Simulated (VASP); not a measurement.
# Si2W (I4/mmm) in VASP: notebook

Si2W is run at these levels: PBEsol; tasks: single point.

All numbers are computed with VASP 6.6.1; they aren't measurements. Logs are shortened: lines on timing, memory, paths and dates and some standing lists are left out, and cuts for length are marked.

### Step 1. The cell of the first run

Symmetry: I4/mmm, No. 139, tetragonal system. Conventional cell: a = 3.058 Å, b = 3.058 Å, c = 8.027 Å, α = 90.00°, β = 90.00°, γ = 90.00°. Within 3.4 Å of Si (site symmetry 4mm) lie 5 W at 2.54 to 2.68 Å and 9 Si at 2.55 to 3.06 Å. Within 3.4 Å of W (site symmetry 4/mmm) lie 10 Si at 2.54 to 2.68 Å and 4 W at 3.06 Å.

### Step 2. Single point, PBEsol (biaxial strain in the a-b plane: -4.5 %)

The input, INCAR:

```
SYSTEM = Si2W
ALGO = Fast
EDIFF = 1E-6
ENCUT = 520
GGA = PS
ISIF = 2
ISMEAR = 0
LASPH = .TRUE.
LCHARG = .FALSE.
LREAL = .FALSE.
LWAVE = .FALSE.
NBANDS = 31
NELM = 80
PREC = Accurate
SIGMA = 0.1
```

The input, KPOINTS:

```
k-points
0
G
  12 12 6
  0 0 0
```

The input, POSCAR:

```
Si2W
1.0
    3.0583870818      0.0000000000      0.0000000000
    0.0000000000      3.0583870818      0.0000000000
    0.0000000000      0.0000000000      8.0267573068
Si W
4 2
Direct
    0.0000000000      0.0000000000      0.3337786396
    0.5000000000      0.5000000000      0.1662213604
    0.5000000000      0.5000000000      0.8337786396
    0.0000000000      0.0000000000      0.6662213604
    0.0000000000      0.0000000000      0.0000000000
    0.5000000000      0.5000000000      0.5000000000
```

Potentials or basis: VASP PAW PBE potentials, release 64 (Si, W_sv).

Run with:

```
$ cat potpaw_PBE.64/Si/POTCAR potpaw_PBE.64/W_sv/POTCAR > POTCAR
$ mpirun -np 1 vasp_std > vasp.out
```

OUTCAR:

```text
SYSTEM = Si2W
   EDIFF = 1E-6
   ENCUT = 520
   GGA = PS
   ISIF = 2
   ISMEAR = 0
   LASPH = .TRUE.
   LREAL = .FALSE.
   NELM = 80
   PREC = Accurate

 ion  position               nearest neighbor table
   1  0.000  0.000  0.334-   6 2.54   6 2.54   6 2.54   6 2.54   2 2.55   2 2.55   2 2.55   2 2.55
                             4 2.67   5 2.68
   2  0.500  0.500  0.166-   5 2.54   5 2.54   5 2.54   5 2.54   1 2.55   1 2.55   1 2.55   1 2.55
                             3 2.67   6 2.68
   3  0.500  0.500  0.834-   5 2.54   5 2.54   5 2.54   5 2.54   4 2.55   4 2.55   4 2.55   4 2.55
                             2 2.67   6 2.68
   4  0.000  0.000  0.666-   6 2.54   6 2.54   6 2.54   6 2.54   3 2.55   3 2.55   3 2.55   3 2.55
                             1 2.67   5 2.68
   5  0.000  0.000  0.000-   2 2.54   3 2.54   2 2.54   3 2.54   2 2.54   3 2.54   2 2.54   3 2.54
                             1 2.68   4 2.68
   6  0.500  0.500  0.500-   1 2.54   4 2.54   1 2.54   4 2.54   1 2.54   4 2.54   1 2.54   4 2.54
                             3 2.68   2 2.68

  LATTYP: Found a simple tetragonal cell.
 ALAT       =     3.0583870818
 C/A-ratio  =     2.6245066737

  Lattice vectors:

 A1 = (   3.0583870818,   0.0000000000,   0.0000000000)
 A2 = (   0.0000000000,   3.0583870818,   0.0000000000)
 A3 = (   0.0000000000,   0.0000000000,   8.0267573068)

Analysis of symmetry for initial positions (statically):
=====================================================================
 Subroutine PRICEL returns following result:

  LATTYP: Found a body centered tetragonal cell.
 ALAT       =     3.0583870818
 C/A-ratio  =     2.6245066737

  Lattice vectors:

 A1 = (  -1.5291935409,   1.5291935409,   4.0133786534)
 A2 = (   1.5291935409,  -1.5291935409,   4.0133786534)
 A3 = (   1.5291935409,   1.5291935409,  -4.0133786534)

   2 primitive cells build up your supercell.

 Routine SETGRP: Setting up the symmetry group for a
 simple tetragonal supercell.

 Subroutine GETGRP returns: Found 16 space group operations
 (whereof 16 operations were pure point group operations)
 out of a pool of 16 trial point group operations.

The static configuration has the point symmetry D_4h.

Analysis of symmetry for dynamics (positions and initial velocities):
=====================================================================
 Subroutine PRICEL returns following result:

  LATTYP: Found a body centered tetragonal cell.
 ALAT       =     3.0583870818
 C/A-ratio  =     2.6245066737

  Lattice vectors:

[... 120 lines left out ...]
   NFREE  =      0    steps in history (QN), initial steepest desc. (CG)
   ISIF   =      2    stress and relaxation
   ISYM   =      2    0-nonsym 1-usesym 2-fastsym
   POTIM  = 0.5000    time-step for ionic-motion
   TEBEG  =    0.0;   TEEND  =   0.0 temperature during run
   PSTRESS=    0.0 pullay stress
   NELECT =      44.0000    total number of electrons
   NUPDOWN=      -1.0000    fix difference up-down
   EMIN   =  10.00;   EMAX   =-10.00  energy-range for DOS
   EFERMI =   0.00;   METHOD = LEGACY
   ISMEAR =     0;   SIGMA  =   0.10  broadening in eV -4-tet -1-fermi 0-gaus
   EFERMI_NEDOS =   21; number of points for ismear=-14 and -15
   IALGO  =     68    algorithm
   IMIX   =      4    mixing-type and parameters
     AMIX     =   0.40;   BMIX     =  1.00
     AMIX_MAG =   1.60;   BMIX_MAG =  1.00
  volume/ion in A,a.u.               =      12.51        84.44
  Fermi-wavevector in a.u.,A,eV,Ry     =   1.369990  2.588906 25.536400  1.876872
  Thomas-Fermi vector in A             =   2.495816
   LORBIT       =      0    0 simple, 1 ext, 2 COOP (PROOUT), +10 PAW based schemes
   GGA     = PS    functional components
   LHFCALC =     F    Hartree Fock is set to
   AEXX    =    0.0000 exact exchange contribution
   IVDW    =     0    specifies the selected vdW correction
   LEPSILON=     F    determine dielectric tensor
   LRPA    =     F    only Hartree local field effects (RPA)
 non-spin polarized calculation
 RMM-DIIS sequential band-by-band and
 Gauss-broadening in eV      SIGMA  =   0.10
  energy-cutoff  :      520.00
  volume of cell :       75.08
 maximum number of plane-waves:      2048
 NGX is ok and might be reduce to    24

 number of electron      43.9999996 magnetization

 Free energy of the ion-electron system (eV)
  ---------------------------------------------------
  ext. energy  EPLUGINS =         0.00000000
  ---------------------------------------------------
  free energy    TOTEN  =       -52.66588661 eV

  energy without entropy =      -52.65959255  energy(sigma->0) =      -52.66273958

 E-fermi :  13.1221     XC(G=0): -12.9692

 val. band max:       13.1184712600   @ k =   0.5000   0.4167   0.5000
 cond. band min:      13.1239082765   @ k =   0.1667   0.0000   0.1667
 fundamental gap:      0.0054370165
 Fermi energy:        13.1220763590

 k-point     1 :       0.0000    0.0000    0.0000
  band No.  band energies     occupation
      1     -60.6352      2.00000
      2     -60.6350      2.00000
      3     -25.0636      2.00000
      4     -25.0449      2.00000
      5     -24.8518      2.00000
      6     -24.8518      2.00000
[... 805 lines left out ...]
     30      17.0892      0.00000
     31      18.7519      0.00000

 [... further k-points ...]

------------------------ aborting loop because EDIFF is reached ----------------------------------------

  FORCE on cell =-STRESS in cart. coord.  units (eV):
  Direction    XX          YY          ZZ          XY          YZ          ZX
  --------------------------------------------------------------------------------------
  -------------------------------------------------------------------------------------
  Total       12.9356842     12.9356842     -1.2442501      0.0000000      0.0000000      0.0000000
  in kB      276.0418648    276.0418648    -26.5517557      0.0000000      0.0000000      0.0000000
  external PRESSURE =     175.1773246 kB  Pullay stress =       0.0000000 kB

 VOLUME and BASIS-vectors are now :
 -----------------------------------------------------------------------------
  energy-cutoff  :      520.00
  volume of cell :       75.08
      direct lattice vectors                 reciprocal lattice vectors
     3.058387082  0.000000000  0.000000000     0.326969731  0.000000000  0.000000000
     0.000000000  3.058387082  0.000000000     0.000000000  0.326969731  0.000000000
     0.000000000  0.000000000  8.026757307     0.000000000  0.000000000  0.124583311

 POSITION                                       TOTAL-FORCE (eV/Angst)
 -----------------------------------------------------------------------------------
      0.00000      0.00000      2.67916        -0.000000      0.000000     -0.070333
      1.52919      1.52919      1.33422        -0.000000     -0.000000      0.070333
      1.52919      1.52919      6.69254         0.000000     -0.000000     -0.070333
      0.00000      0.00000      5.34760         0.000000      0.000000      0.070333
      0.00000      0.00000      0.00000        -0.000000      0.000000      0.000000
      1.52919      1.52919      4.01338         0.000000      0.000000      0.000000
 -----------------------------------------------------------------------------------
    total drift:                                0.000000      0.000000     -0.000000

  FREE ENERGIE OF THE ION-ELECTRON SYSTEM (eV)
  ---------------------------------------------------
  free  energy   TOTEN  =       -52.6658866061 eV

  energy  without entropy=      -52.6595925501  energy(sigma->0) =      -52.66273958
```

OSZICAR:

```text
N       E                     dE             d eps       ncg     rms          rms(c)
DAV:   1     0.366679634305E+03    0.36668E+03   -0.22142E+04  7128   0.146E+03
DAV:   2    -0.348677441116E+02   -0.40155E+03   -0.38696E+03  7406   0.412E+02
DAV:   3    -0.539340752782E+02   -0.19066E+02   -0.18537E+02  8856   0.811E+01
DAV:   4    -0.542603122682E+02   -0.32624E+00   -0.32492E+00  8377   0.995E+00
DAV:   5    -0.542646268063E+02   -0.43145E-02   -0.43133E-02  8466   0.127E+00    0.422E+01
RMM:   6    -0.528743087188E+02    0.13903E+01   -0.40669E+00  7936   0.100E+01    0.171E+01
RMM:   7    -0.526798234877E+02    0.19449E+00   -0.68740E-01  9019   0.375E+00    0.423E+00
RMM:   8    -0.526677922807E+02    0.12031E-01   -0.12170E-01  9070   0.156E+00    0.499E-01
RMM:   9    -0.526656126248E+02    0.21797E-02   -0.16691E-02  8980   0.740E-01    0.367E-01
RMM:  10    -0.526658816800E+02   -0.26906E-03   -0.44564E-03  9019   0.300E-01    0.300E-01
RMM:  11    -0.526658938005E+02   -0.12121E-04   -0.60588E-04  9455   0.137E-01    0.210E-02
RMM:  12    -0.526658859323E+02    0.78681E-05   -0.15034E-04  8800   0.668E-02    0.367E-02
RMM:  13    -0.526658863422E+02   -0.40989E-06   -0.27164E-05  9200   0.314E-02    0.896E-03
RMM:  14    -0.526658866061E+02   -0.26384E-06   -0.52871E-06  7626   0.148E-02
   1 F= -.52665887E+02 E0= -.52662740E+02  d E =-.629406E-02
```

It took 5.3 min on 1 thread of Oxide Virtual Turin-like, shared host; peak memory 0.29 GiB.

What came out:

```
Free energy            : -52.6659 eV
Pressure               : 17.5 GPa
Largest force          : 0.070 eV/Å
Band gap on the k mesh : zero (bands 22 and 23 overlap by 1.53 eV)
```

Forces on the atoms (eV/Å):
```
Si   0.000  0.000 -0.070
Si   0.000  0.000  0.070
Si   0.000  0.000 -0.070
Si   0.000  0.000  0.070
W    0.000  0.000  0.000
W    0.000  0.000  0.000
```

Stress tensor (GPa, compression positive):
```
27.60  0.00  0.00
 0.00 27.60  0.00
 0.00  0.00 -2.66
```

Levels at points of the mesh, in eV from the Fermi level:
| k point | band 18 | band 19 | band 20 | band 21 | band 22 | band 23 | band 24 | band 25 | band 26 | band 27 |
| --- | --- | --- | --- | --- | --- | --- | --- | --- | --- | --- |
| (0.00, 0.00, 0.00) | -2.81 | -0.72 | -0.72 | -0.43 | -0.43 | 1.07 | 1.21 | 2.54 | 3.33 | 3.57 |
| (0.50, 0.00, 0.00) | -3.73 | -2.66 | -2.66 | -0.57 | -0.57 | 1.68 | 1.68 | 3.64 | 3.64 | 3.87 |
| (0.50, 0.50, 0.00) | -5.34 | -4.19 | -4.19 | -1.73 | -1.73 | 2.24 | 2.24 | 3.04 | 3.04 | 3.36 |
| (0.00, 0.00, 0.50) | -2.23 | -2.23 | -2.23 | 1.14 | 1.14 | 1.83 | 1.83 | 1.83 | 1.83 | 1.87 |
| (0.50, 0.00, 0.50) | -3.37 | -2.69 | -2.69 | -0.40 | -0.40 | 3.24 | 3.24 | 3.26 | 3.26 | 3.27 |
| (0.50, 0.50, 0.50) | -3.42 | -2.87 | -2.87 | -2.87 | -2.87 | -0.28 | -0.28 | 3.64 | 3.64 | 3.64 |

Caveat: the cell differs from its parent crystal (biaxial strain in the a-b plane: -4.5 %); the stress differs along the axes, from -3 to 28 GPa; the PAW data sets were made with another functional, which shifts forces and pressure a little; spin-orbit coupling is left out, which moves the levels of the heavy elements.

(Continued in part 2 of 2.)

The gap in the log of VASP goes by the Fermi energy; the results here count the filled bands.